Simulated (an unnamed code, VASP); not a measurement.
# Two plane-wave programs on Mg7VO8

```xyz
16
Lattice="0.0000 4.2136 4.2136 4.2136 0.0000 4.2136 4.2136 4.2136 0.0000" Properties=species:S:1:pos:R:3 pbc="T T T"
V     8.4272    4.2136    4.2136
Mg    2.1068    2.1068    0.0000
Mg    2.1068    0.0000    2.1068
Mg    4.2136    2.1068    2.1068
Mg    0.0000    2.1068    2.1068
Mg    2.1068    4.2136    2.1068
Mg    2.1068    2.1068    4.2136
Mg    4.2136    4.2136    4.2136
O     2.1068    2.1068    2.1068
O     4.2136    4.2136    2.1366
O     4.2136    2.1366    4.2136
O     6.2906    4.2136    4.2136
O     2.1366    4.2136    4.2136
O     4.2136    6.2906    4.2136
O     4.2136    4.2136    6.2906
O     6.3204    6.3204    6.3204
```

Alike in both runs: task single point; functional PBEsol; k mesh 4 × 4 × 4; occupations gaussian, width 0.05 eV; collinear spin; Hubbard terms V d U = 3.0 eV.

```csv
,VASP,unnamed code
version,VASP 6.6.1,unnamed code
potentials or method,"VASP PAW PBE potentials, release 64 (V_sv, Mg, O)","scalar-relativistic, plane waves, PAW"
plane-wave cutoff (eV),520,420
valence electrons in the cell,75,131
```

The unnamed code gave:

- gap on the k mesh at the Fermi level (eV): 2.14
- least direct gap on the mesh (eV): 2.68
- pressure (GPa): 2.0
- rms of the force components (eV/Å): 0.000
- net moment per atom (μB): 0.19
- size of the moment on the site where the two differ most (μB): 2.19

Task: Estimate VASP's values.

Result: gap on the k mesh at the Fermi level (eV): 1.73; least direct gap on the mesh (eV): 2.20; pressure (GPa): 1.9; rms of the force components (eV/Å): 0.027; net moment per atom (μB): 0.19; size of the moment on the site where the two differ most (μB): 2.63.

VASP's potentials were made for PBE, not for PBEsol. Site moments also hang on the region over which each program counts them. The programs project onto different local orbitals, so the same U acts differently, and such runs can settle in different states. Atom by atom the forces differ by 0.027 eV/Å (rms over components). VASP's potentials hold 75 valence electrons a cell and the unnamed code's 131, so a difference there can come from the potentials and not from the codes. The unnamed code's warnings: specified occupation not kept, symmetry narrowed by occupation matrices.

Run times:

|  | VASP | unnamed code |
| --- | --- | --- |
| wall time | not given | 130 s |
| run on | 1 core | 4 threads |
| processor | Intel Xeon 8259CL | Arm Neoverse N1 |
| launch command | `mpirun -np 1 vasp_std > vasp.out` | `dft run input.yaml --threads 4 --pin off --max-ram 8192MiB --backend cpu --events-out ev --progress --plain --runs-dir out` |

Each run was timed once on a shared host, so it is rough. A run may also have computed things that aren't shown. The unnamed code was a development build.
